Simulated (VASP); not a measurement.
Here is a VASP 6.6.1 calculation.

File INCAR:

```
SYSTEM = CoSn
PREC = Accurate ; ENCUT = 600
EDIFF = 1E-6 ; ISMEAR = -1
SIGMA = 0.15 ; LREAL = .FALSE.
LASPH = .TRUE. ; NELM = 80
ALGO = Fast ; ISIF = 3
LWAVE = .FALSE. ; LCHARG = .FALSE.
GGA = PE ; IBRION = 2
NSW = 80 ; EDIFFG = -0.001
```

File KPOINTS:

```
Automatic mesh
0
G
  10 10 8
  0 0 0
```

File POSCAR:

```
CoSn
1.0
    5.2966106571      0.0000000000      0.0000000000
   -2.6483053286      4.5869993830      0.0000000000
    0.0000000000      0.0000000000      4.2302439058
Co Sn
3 3
Direct
    0.0000000000      0.5000000000      0.0000000000
    0.5000000000      0.5000000000      0.0000000000
    0.5000000000      0.0000000000      0.0000000000
    0.6666666667      0.3333333333      0.5000000000
    0.3333333333      0.6666666667      0.5000000000
    0.0000000000      0.0000000000      0.0000000000
```

Potentials or basis: VASP PAW PBE potentials, release 64 (Co, Sn_d).

The run is started by

```console
$ cat potpaw_PBE.64/Co/POTCAR potpaw_PBE.64/Sn_d/POTCAR > POTCAR
$ mpirun -np 1 vasp_std > vasp.out
```

(1) Predict the relaxed volume.

(2) Estimate the relaxed cell.

(3) What does it give for the band gap on the k mesh?

Results:

(1) 17.17 Å³/atom.

(2) a = 5.288 Å, b = 5.288 Å, c = 4.255 Å, α = 90.00°, β = 90.00°, γ = 120.00°.

(3) zero (an odd number of electrons rules out a gap without spin polarisation).

Caveat: spin-orbit coupling is left out, which moves the levels of the heavy elements; the run has no spin polarisation.

Run time: the PBE cell relaxation behind this (6 atoms in its input) took 13 min of wall time on one MPI rank of Intel Xeon 6975P-C (Granite Rapids). The host was shared with other jobs.
